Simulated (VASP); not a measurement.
# BaS (I4/mmm) in VASP: single point with HSE06

Aim: the single point of BaS with HSE06.

All numbers are computed with VASP 6.6.1; they aren't measurements. Logs are shortened: lines on timing, memory, paths and dates and some standing lists are left out, and cuts for length are marked.

## 1. The cell of the first run

Symmetry: I4/mmm, No. 139, tetragonal system. The conventional cell has a = 4.678 Å, b = 4.678 Å, c = 6.359 Å, α = 90.00°, β = 90.00°, γ = 90.00°. Within 4.2 Å of Ba (site symmetry 4/mmm) lie 6 S at 3.18 to 3.31 Å. Within 4.2 Å of S (site symmetry 4/mmm) lie 6 Ba at 3.18 to 3.31 Å.

## 2. Single point, HSE06 (epitaxial xy strain +3.0%)

Contents of POSCAR:

```
BaS
1.0
    0.0000000000      3.3081497501      3.1794439939
    3.3081497501      0.0000000000      3.1794439939
    3.3081497501      3.3081497501      0.0000000000
Ba S
1 1
Direct
    0.0000000000      0.0000000000      0.0000000000
    0.5000000000      0.5000000000      0.5000000000
```

Contents of INCAR.step1:

```
ALGO = Normal ; EDIFF = 1E-5
ENCUT = 520 ; GGA = PE
ISIF = 2 ; ISMEAR = 0
KPAR = 2 ; LASPH = T
LREAL = F ; LWAVE = T
NBANDS = 15 ; NELM = 60
PREC = Accurate ; SIGMA = 0.01
```

Contents of INCAR.step2:

```
ALGO = Normal ; EDIFF = 1E-6
ENCUT = 520 ; GGA = PE
HFSCREEN = 0.2079 ; ISIF = 2
ISMEAR = 0 ; ISTART = 1
KPAR = 2 ; LASPH = T
LCHARG = T ; LHFCALC = T
LREAL = F ; LVHAR = T
LWAVE = F ; NBANDS = 15
NELM = 60 ; PREC = Accurate
PRECFOCK = Normal ; SIGMA = 0.01
```

Contents of KPOINTS:

```
k-points
0
Gamma
  6 6 6
```

Potentials or basis: VASP PAW PBE potentials, release 64 (Ba_sv, S).

Launch:

```console
cat potpaw_PBE.64/Ba_sv/POTCAR potpaw_PBE.64/S/POTCAR > POTCAR
cp INCAR.step1 INCAR
mpirun -np 2 vasp_std > vasp.out
cp INCAR.step2 INCAR
mpirun -np 2 vasp_std > vasp.out
```

OUTCAR:

```text
EDIFF = 1E-6
   ENCUT = 520
   GGA = PE
   HFSCREEN = 0.2079
   ISIF = 2
   ISMEAR = 0
   ISTART = 1
   LASPH = T
   LHFCALC = T
   LREAL = F
   NELM = 60
   PREC = Accurate
   PRECFOCK = Normal

 ion  position               nearest neighbor table
   1  0.000  0.000  0.000-   2 3.18   2 3.18   2 3.31   2 3.31   2 3.31   2 3.31
   2  0.500  0.500  0.500-   1 3.18   1 3.18   1 3.31   1 3.31   1 3.31   1 3.31

  LATTYP: Found a body centered tetragonal cell.
 ALAT       =     4.6784302430
 C/A-ratio  =     1.3591926474

  Lattice vectors:

 A1 = (   0.0000000000,  -3.3081497501,  -3.1794439939)
 A2 = (   0.0000000000,   3.3081497501,  -3.1794439939)
 A3 = (   3.3081497501,   0.0000000000,   3.1794439939)

Analysis of symmetry for initial positions (statically):
=====================================================================
 Subroutine PRICEL returns:
 Original cell was already a primitive cell.

 Routine SETGRP: Setting up the symmetry group for a
 body centered tetragonal supercell.

 Subroutine GETGRP returns: Found 16 space group operations
 (whereof 16 operations were pure point group operations)
 out of a pool of 16 trial point group operations.

The static configuration has the point symmetry D_4h.

Analysis of symmetry for dynamics (positions and initial velocities):
=====================================================================
 Subroutine PRICEL returns:
 Original cell was already a primitive cell.

 Routine SETGRP: Setting up the symmetry group for a
 body centered tetragonal supercell.

 Subroutine GETGRP returns: Found 16 space group operations
 (whereof 16 operations were pure point group operations)
 out of a pool of 16 trial point group operations.

The dynamic configuration has the point symmetry D_4h.

 Subroutine INISYM returns: Found 16 space group operations
 (whereof 16 operations are pure point group operations),
 and found     1 'primitive' translations

----------------------------------------------------------------------------------------

                                     Primitive cell

  volume of cell :      69.5907

  direct lattice vectors                    reciprocal lattice vectors
     0.000000000  3.308149750  3.179443994    -0.151141888  0.151141888  0.157260201
     3.308149750  0.000000000  3.179443994     0.151141888 -0.151141888  0.157260201
     3.308149750  3.308149750  0.000000000     0.151141888  0.151141888 -0.157260201

  length of vectors
     4.588324191  4.588324191  4.678430243     0.265364865  0.265364865  0.265364865

  position of ions in fractional coordinates (direct lattice)
     0.000000000  0.000000000  0.000000000
     0.500000000  0.500000000  0.500000000

  ion indices of the primitive-cell ions
   primitive index   ion index
                 1           1
                 2           2

----------------------------------------------------------------------------------------

 KPOINTS: k-points

Automatic generation of k-mesh.
 Grid dimensions read from file:
 generate k-points for:    6    6    6

 Generating k-lattice:

  Cartesian coordinates                     Fractional coordinates (reciprocal lattice)
    -0.025190315  0.025190315  0.026210033     0.166666667 -0.000000000  0.000000000
     0.025190315 -0.025190315  0.026210033    -0.000000000  0.166666667  0.000000000
     0.025190315  0.025190315 -0.026210033     0.000000000  0.000000000  0.166666667

  Length of vectors
     0.044227477  0.044227477  0.044227477

  Shift w.r.t. Gamma in fractional coordinates (k-lattice)
     0.000000000  0.000000000  0.000000000

 Subroutine IBZKPT returns following result:
 ===========================================

 Found     30 irreducible k-points:

 Following reciprocal coordinates:
            Coordinates               Weight
  0.000000  0.000000  0.000000      1.000000
  0.166667  0.000000  0.000000      8.000000
  0.333333 -0.000000  0.000000      8.000000
  0.500000  0.000000  0.000000      4.000000
  0.166667  0.166667  0.000000      2.000000
  0.333333  0.166667  0.000000      8.000000
[... 16 lines left out ...]
  0.333333  0.000000  0.333333      4.000000
  0.500000 -0.000000  0.333333     16.000000
 [... further k-points ...]
   k-points           NKPTS =     30   k-points in BZ     NKDIM =    216   number of bands    NBANDS=     15
   number of dos      NEDOS =    301   number of ions     NIONS =      2
   total plane-waves  NPLWV =  46656
   dimension x,y,z NGX =    36 NGY =   36 NGZ =   36
   dimension x,y,z NGXF=    72 NGYF=   72 NGZF=   72
   ions per type =               1   1
   NGX,Y,Z   is equivalent  to a cutoff of  13.04, 13.04, 12.79 a.u.
   NGXF,Y,Z  is equivalent  to a cutoff of  26.09, 26.09, 25.58 a.u.
 SYSTEM =  unknown system
   PREC   = accura    normal or accurate (medium, high low for compatibility)
   ISTART =      1    job   : 0-new  1-cont  2-samecut
   ICHARG =      0    charge: 1-file 2-atom 10-const
   ISPIN  =      1    spin polarized calculation?
   LNONCOLLINEAR =      F non collinear calculations
   LSORBIT =      F    spin-orbit coupling
   LASPH  =      T    aspherical Exc in radial PAW
   ENCUT  =  520.0 eV  38.22 Ry    6.18 a.u.   8.53  8.53  8.70*2*pi/ulx,y,z
   NELM   =     60;   NELMIN=  2; NELMDL=  0     # of ELM steps
   EDIFF  = 0.1E-05   stopping-criterion for ELM
   LREAL  =      F    real-space projection
   EDIFFG = 0.1E-04   stopping-criterion for IOM
   NSW    =      0    number of steps for IOM
   IBRION =     -1    ionic relax: 0-MD 1-quasi-New 2-CG
   NFREE  =      0    steps in history (QN), initial steepest desc. (CG)
   ISIF   =      2    stress and relaxation
   ISYM   =      3    0-nonsym 1-usesym 2-fastsym
   POTIM  = 0.5000    time-step for ionic-motion
   TEBEG  =    0.0;   TEEND  =   0.0 temperature during run
   PSTRESS=    0.0 pullay stress
   NELECT =      16.0000    total number of electrons
   NUPDOWN=      -1.0000    fix difference up-down
   EMIN   =  10.00;   EMAX   =-10.00  energy-range for DOS
   EFERMI =   0.00;   METHOD = LEGACY
   ISMEAR =     0;   SIGMA  =   0.01  broadening in eV -4-tet -1-fermi 0-gaus
   EFERMI_NEDOS =   21; number of points for ismear=-14 and -15
   IALGO  =     38    algorithm
   IMIX   =      1    mixing-type and parameters
     AMIX     =   0.40;   BMIX     =  1.00
     AMIX_MAG =   1.60;   BMIX_MAG =  1.00
  volume/ion in A,a.u.               =      34.80       234.81
  Fermi-wavevector in a.u.,A,eV,Ry     =   1.002915  1.895235 13.685276  1.005839
  Thomas-Fermi vector in A             =   2.135434
   LORBIT       =      0    0 simple, 1 ext, 2 COOP (PROOUT), +10 PAW based schemes
   GGA     = PE    functional components
   LHFCALC =     T    Hartree Fock is set to
   PRECFOCK=normal    Normal, Fast or Accurate (Low or Medium for compatibility)
   ENCUT4O =  -1.0   cutoff for four orbital integrals eV
   NKREDX  =     1    reduce k-point grid by
   NKREDY  =     1    reduce k-point grid by
   NKREDZ  =     1    reduce k-point grid by
   AEXX    =    0.2500 exact exchange contribution
   HFSCREEN=    0.2079 screening length (either q_TF or 0.3 A-1)
   HFSCREENC=   0.2079 screening length for correlation (either q_TF or 0.3 A-1)
   ENCUTFOCK=  -1.0 apply spherical cutoff to Coloumb kernel
   IVDW    =     0    specifies the selected vdW correction
   LEPSILON=     F    determine dielectric tensor
   LRPA    =     F    only Hartree local field effects (RPA)
 non-spin polarized calculation
 Gauss-broadening in eV      SIGMA  =   0.01
  energy-cutoff  :      520.00
  volume of cell :       69.59
 maximum number of plane-waves:      1896
 NGX is ok and might be reduce to    36

 number of electron      15.9999999 magnetization

 Free energy of the ion-electron system (eV)
  ---------------------------------------------------
  ext. energy  EPLUGINS =         0.00000000
  ---------------------------------------------------
  free energy    TOTEN  =       -11.51618109 eV

  energy without entropy =      -11.51618109  energy(sigma->0) =      -11.51618109

 E-fermi :   0.6122     XC(G=0):  -6.9883

 val. band max:        0.5425096419   @ k =   0.0000   0.0000   0.0000
 cond. band min:       3.5701134185   @ k =   0.5000   0.5000   0.0000
 fundamental gap:      3.0276037766
 Fermi energy:         0.6122261598

 k-point     1 :       0.0000    0.0000    0.0000
  band No.  band energies     occupation
      1     -27.5533      2.00000
      2     -11.5632      2.00000
      3     -11.5570      2.00000
      4     -11.5570      2.00000
      5     -10.8604      2.00000
      6       0.4434      2.00000
      7       0.4434      2.00000
      8       0.5425      2.00000
      9       4.6737      0.00000
     10       5.2816      0.00000
     11       5.2816      0.00000
     12       5.5518      0.00000
     13       6.1396      0.00000
     14       6.4302      0.00000
     15      10.0980      0.00000

 k-point     2 :       0.1667    0.0000    0.0000
  band No.  band energies     occupation
      1     -27.5443      2.00000
      2     -12.0048      2.00000
      3     -11.5681      2.00000
      4     -11.5635      2.00000
      5     -10.3822      2.00000
      6      -0.1510      2.00000
      7       0.1476      2.00000
      8       0.1808      2.00000
      9       5.3020      0.00000
     10       5.6735      0.00000
     11       5.7060      0.00000
     12       5.8618      0.00000
     13       6.8467      0.00000
     14       7.2151      0.00000
     15      11.1313      0.00000
[... 365 lines left out ...]
      3     -11.6936      2.00000
      4     -11.6575      2.00000
      5     -10.4319      2.00000
      6      -0.6898      2.00000
      7       0.2542      2.00000
      8       0.3605      2.00000
      9       3.9121      0.00000
     10       6.4312      0.00000
     11       7.1557      0.00000
     12       8.0650      0.00000
     13       8.1304      0.00000
     14       9.9261      0.00000
     15      10.8442      0.00000

 k-point    24 :       0.5000   -0.0000    0.3333
  band No.  band energies     occupation
      1     -27.5105      2.00000
      2     -12.1321      2.00000
      3     -11.8078      2.00000
      4     -11.6771      2.00000
      5     -10.3649      2.00000
      6      -0.4413      2.00000
      7      -0.0852      2.00000
      8       0.0768      2.00000
      9       4.2380      0.00000
     10       7.3666      0.00000
     11       7.9805      0.00000
     12       8.1841      0.00000
     13       8.5797      0.00000
     14       9.2500      0.00000
     15      10.2309      0.00000

 [... further k-points ...]

------------------------ aborting loop because EDIFF is reached ----------------------------------------

  FORCE on cell =-STRESS in cart. coord.  units (eV):
  Direction    XX          YY          ZZ          XY          YZ          ZX
  --------------------------------------------------------------------------------------
  -------------------------------------------------------------------------------------
  Total       -1.0829956     -1.0829956      0.0727230      0.0000000      0.0000000      0.0000000
  in kB      -24.9336453    -24.9336453      1.6742898      0.0000000      0.0000000      0.0000000
  external PRESSURE =     -16.0643336 kB  Pullay stress =       0.0000000 kB

 VOLUME and BASIS-vectors are now :
 -----------------------------------------------------------------------------
  energy-cutoff  :      520.00
  volume of cell :       69.59
      direct lattice vectors                 reciprocal lattice vectors
     0.000000000  3.308149750  3.179443994    -0.151141888  0.151141888  0.157260201
     3.308149750  0.000000000  3.179443994     0.151141888 -0.151141888  0.157260201
     3.308149750  3.308149750  0.000000000     0.151141888  0.151141888 -0.157260201

 POSITION                                       TOTAL-FORCE (eV/Angst)
 -----------------------------------------------------------------------------------
      0.00000      0.00000      0.00000        -0.000000     -0.000000      0.000000
      3.30815      3.30815      3.17944         0.000000      0.000000     -0.000000
 -----------------------------------------------------------------------------------
    total drift:                                0.000000     -0.000000     -0.000003

  FREE ENERGIE OF THE ION-ELECTRON SYSTEM (eV)
  ---------------------------------------------------
  free  energy   TOTEN  =       -11.5161810919 eV

  energy  without entropy=      -11.5161810919  energy(sigma->0) =      -11.51618109
```

Run time: 45 min. Hardware: 2 MPI ranks of AMD EPYC 7R13 (Zen 3), shared host; peak memory 0.32 GiB.

Results:

```yaml
Free_energy: -11.5162 eV
Pressure: -1.6 GPa
Band_gap_on_the_k_mesh: 3.03 eV (least direct gap 3.24 eV)
```

Stress tensor (GPa, compression positive):
```
-2.49  0.00  0.00
 0.00 -2.49  0.00
 0.00  0.00  0.17
```

Caveat: the cell differs from its parent crystal (epitaxial xy strain +3.0%); the PAW data sets were made with another functional, which shifts forces and pressure a little; spin-orbit coupling is left out, which moves the levels of the heavy elements. A k mesh can miss the band edges.
